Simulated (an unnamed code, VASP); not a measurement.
# One calculation of Bi2Se3, two programs

The input INCAR:

```
ALGO     = Normal         # electronic algorithm
EDIFF    = 1E-7           # SCF threshold, eV
ENCUT    = 520            # plane-wave cutoff, eV
GGA      = PE             # functional
ISIF     = 2              # what is computed and relaxed
ISMEAR   = 0              # smearing method
LASPH    = T              # aspherical terms in the spheres
LCHARG   = F              # write CHGCAR
LREAL    = F              # projectors in reciprocal space
LWAVE    = F              # write WAVECAR
NBANDS   = 32             # bands
NELM     = 80             # most SCF steps
PREC     = Accurate       # precision mode
SIGMA    = 0.03           # smearing width, eV
```

Contents of KPOINTS:

```
k-points
0
Gamma
  12 12 12
```

Contents of POSCAR:

```
Bi2Se3
1.0
    2.2372192405      1.2916591307     10.3089564000
   -2.2372192405      1.2916591307     10.3089564000
    0.0000000000     -2.5833182615     10.3089564000
Bi Se
2 3
Direct
    0.4008000000      0.4008000000      0.4008000000
    0.5992000000      0.5992000000      0.5992000000
    0.0000000000      0.0000000000      0.0000000000
    0.2117000000      0.2117000000      0.2117000000
    0.7883000000      0.7883000000      0.7883000000
```

Input for the unnamed code:

```yaml
crystal:
  lattice:
    - [2.2372192405, 1.2916591307, 10.3089564]
    - [-2.2372192405, 1.2916591307, 10.3089564]
    - [0.0, -2.5833182615, 10.3089564]
  atoms:
    - { symbol: Bi, position: [0.4008, 0.4008, 0.4008] }
    - { symbol: Bi, position: [0.5992, 0.5992, 0.5992] }
    - { symbol: Se, position: [0.0, 0.0, 0.0] }
    - { symbol: Se, position: [0.2117, 0.2117, 0.2117] }
    - { symbol: Se, position: [0.7883, 0.7883, 0.7883] }
basis:
  ecutwfc: 420
kpoints:
  mp_grid: { grid: [12, 12, 12] }
hamiltonian:
  xc: pbe
scf:
  occupations: { method: gaussian, width: 0.03 }
output:
  forces: true
  stress: true
  eigenvalues: true
  write_density: true
  write_potential: true
  elf: true
  volumetric_format: npy
```

Change from the starting cell: strain +0.080 along x and y, +0.080 along z, atoms carried along.

Alike in both runs: task single point; functional PBE; k mesh 12 × 12 × 12; occupations gaussian, width 0.03 eV; no spin polarisation.

```csv
,VASP,unnamed code
version,VASP 6.6.1,unnamed code
potentials or method,"VASP PAW PBE potentials, release 64 (Bi_d, Se)","scalar-relativistic, plane waves, PAW"
plane-wave cutoff (eV),520,420
valence electrons in the cell,48,78
```

The unnamed code gave:

| Item | Value |
| --- | --- |
| gap on the k mesh at the Fermi level (eV) | 0.34 |
| least direct gap on the mesh (eV) | 0.34 |
| pressure (GPa) | -7.0 |
| traceless stress, the component that is largest in VASP (GPa) | 0.16 |
| rms of the force components (eV/Å) | 0.450 |

Task: Which values does VASP return?

Result: gap on the k mesh at the Fermi level (eV): 0.33; least direct gap on the mesh (eV): 0.33; pressure (GPa): -7.0; traceless stress, the component that is largest in VASP (GPa): 0.16; rms of the force components (eV/Å): 0.448.

Atom by atom the forces differ by 0.002 eV/Å (rms over components). VASP's potentials hold 48 valence electrons a cell and the unnamed code's 78, so a difference there can come from the potentials and not from the codes.

Neither program's run includes spin-orbit coupling.

Run times:

- unnamed code: 55 s of wall time on 1 thread of an Intel Xeon 6975P-C (Granite Rapids), started by `dft run input.yaml --threads 1 --pin off --max-ram 2560MiB --backend cpu --events-out ev --progress --plain --runs-dir out`.

Each run was timed once on a shared host, so it is rough. A time includes anything else that the run computed. The unnamed code was a development build.
